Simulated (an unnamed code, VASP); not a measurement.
**Two plane-wave programs on Mg2Ti3O3**

Contents of INCAR:

```
PREC     = Accurate       # precision mode
ENCUT    = 600            # plane-wave cutoff, eV
EDIFF    = 1E-6           # SCF threshold, eV
ISMEAR   = 0              # smearing method
SIGMA    = 0.2            # smearing width, eV
LREAL    = F              # projectors in reciprocal space
LASPH    = T              # aspherical terms in the spheres
NELM     = 150            # most SCF steps
ALGO     = Normal         # electronic algorithm
ISIF     = 3              # what is computed and relaxed
LWAVE    = F              # write WAVECAR
LCHARG   = F              # write CHGCAR
ISPIN    = 2              # spin polarisation
MAGMOM   = 0 0 1 1 1 0 0 0 # initial moments
LORBIT   = 11             # projections on sites
LMAXMIX  = 4              # l up to which the mixer works
GGA      = PE             # functional
IBRION   = 2              # ionic algorithm
NSW      = 36             # ionic steps
EDIFFG   = -0.08          # ionic threshold
```

KPOINTS

```
regular mesh
0
Gamma
  5 5 2
```

POSCAR

```
Mg2Ti3O3
1.0
    4.0160085800      0.0000000000      0.0000000000
   -2.0080042900      3.4779654500      0.0000000000
    0.0000000000      0.0000000000      7.9428537200
Mg Ti O
2 3 3
Direct
    0.3333333300      0.6666666700      0.5000000000
    0.0000000000      0.0000000000      0.0000000000
    0.3333333300      0.6666666700      0.0000000000
    0.0000000000      0.0000000000      0.5000000000
    0.6666666700      0.3333333300      0.5000000000
    0.6666666700      0.3333333300      0.0000000000
    0.3333333300      0.6666666700      0.2256032700
    0.3333333300      0.6666666700      0.7743967300
```

Input for the unnamed code:

```yaml
crystal:
  lattice:
    - [4.01600858, 0.0, 0.0]
    - [-2.00800429, 3.47796545, 0.0]
    - [0.0, 0.0, 7.94285372]
  atoms:
    - { symbol: Mg, position: [0.33333333, 0.66666667, 0.5] }
    - { symbol: Mg, position: [0.0, 0.0, 0.0] }
    - { symbol: Ti, position: [0.33333333, 0.66666667, 0.0], spin: 1.0 }
    - { symbol: Ti, position: [0.0, 0.0, 0.5], spin: 1.0 }
    - { symbol: Ti, position: [0.66666667, 0.33333333, 0.5], spin: 1.0 }
    - { symbol: O, position: [0.66666667, 0.33333333, 0.0] }
    - { symbol: O, position: [0.33333333, 0.66666667, 0.22560327] }
    - { symbol: O, position: [0.33333333, 0.66666667, 0.77439673] }
basis:
  ecutwfc: 420
kpoints:
  mp_grid: { grid: [5, 5, 2] }
hamiltonian:
  xc: pbe
scf:
  occupations: { method: gaussian, width: 0.2 }
  lower_state_search: "off"
output:
  forces: true
  stress: true
  eigenvalues: true
  populations: true
magnetization:
  spin_polarized: true
relax:
  adjacent_minimum: "off"
  f_tol: 0.08
  max_steps: 16
  cell: { stress_tol: 0.8 }
```

Alike in both runs: task relaxation of cell and atoms; functional PBE; k mesh 5 × 5 × 2; occupations gaussian, width 0.2 eV; collinear spin.

```csv
,VASP,unnamed code
version,VASP 6.6.1,unnamed code
potentials or method,"VASP PAW PBE potentials, release 64 (Mg, Ti_sv, O), cutoff 600 eV","scalar-relativistic, plane waves, PAW"
valence electrons in the cell,58,74
```

|  | VASP | unnamed code | unnamed code less VASP |
| --- | --- | --- | --- |
| gap on the k mesh at the Fermi level, each at its own relaxed structure (eV) | none | none | - |
| net moment per atom (μB) | 0.38 | 0.42 | +0.046 |
| size of the moment on the site where the two differ most (μB) | 1.10 | 1.24 | +0.147 |
| relaxed volume (Å³/atom) | 18.35 | 18.83 | +0.478 |
| relaxed length of the cell vector where the two differ most in proportion (Å) | 4.779 | 4.845 | +0.0660 |

Site moments also hang on the region over which each program counts them. A gap of «none» marks a metal or a gap that the smearing closes. VASP's potentials hold 58 valence electrons a cell and the unnamed code's 74, so a difference there can come from the potentials and not from the codes. The unnamed code's warnings: cell relax basis refresh.

The k mesh is coarse, so the values compare programs but aren't converged. Noted on VASP's run: the volume moved by over 15 %.

How long it took:

- unnamed code: 110 s of wall time on 1 thread of an Intel Xeon 6975P-C (Granite Rapids), started by `dft run input.yaml --threads 1 --pin off --max-ram 2560MiB --backend cpu --events-out ev --progress --plain --runs-dir out`.

Each time is that of a single run on a shared host, so it is rough. The unnamed code's time covers its whole relaxation, of 11 steps. The unnamed code was a development build. These times show the scale of the cost.
